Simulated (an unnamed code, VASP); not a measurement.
# C in VASP and in the unnamed code

```xyz
2
Lattice="0.0000 1.9137 1.7349 1.6488 0.0000 1.7349 1.6488 1.9137 0.0000" Properties=species:S:1:pos:R:3 pbc="T T T"
C     1.6488    1.9137    1.7349
C     2.4732    2.8705    2.6023
```

Change from the starting cell: strain +e along x and -e along y -0.0750, strain +e along z and -e/2 along x and y -0.0175.

Alike in both runs: task single point; functional LDA; k mesh 12 × 12 × 12; occupations gaussian, width 0.05 eV; no spin polarisation.

```csv
,VASP,unnamed code
version,VASP 6.6.1,unnamed code
potentials or method,"VASP PAW LDA potentials, release 64 (C_h)","scalar-relativistic, plane waves, PAW"
plane-wave cutoff (eV),1300,520
valence electrons in the cell,8,8
```

```tsv
	VASP	unnamed code	unnamed code less VASP
gap on the k mesh at the Fermi level (eV)	1.71	1.72	+0.010
least direct gap on the mesh (eV)	3.98	3.98	-0.002
pressure (GPa)	4.1	3.1	-1.02
traceless stress, the component that is largest in VASP (GPa)	-87.42	-87.46	-0.038
```

The unnamed code warns that its potentials were made for another functional, while VASP's fit it. LDA's correlation is that of Perdew and Zunger in VASP and of Perdew and Wang (1992) in the unnamed code.

Cost of the runs:

- unnamed code: 2 s of wall time on 1 thread of an Arm Neoverse V2, started by `dft run input.yaml --threads 1 --pin off --max-ram 2048MiB --backend cpu --events-out ev --progress --plain --runs-dir out`.

Each time is that of a single run on a host shared with other jobs, which can slow it. A time includes anything else that the run computed. The unnamed code was a development build.
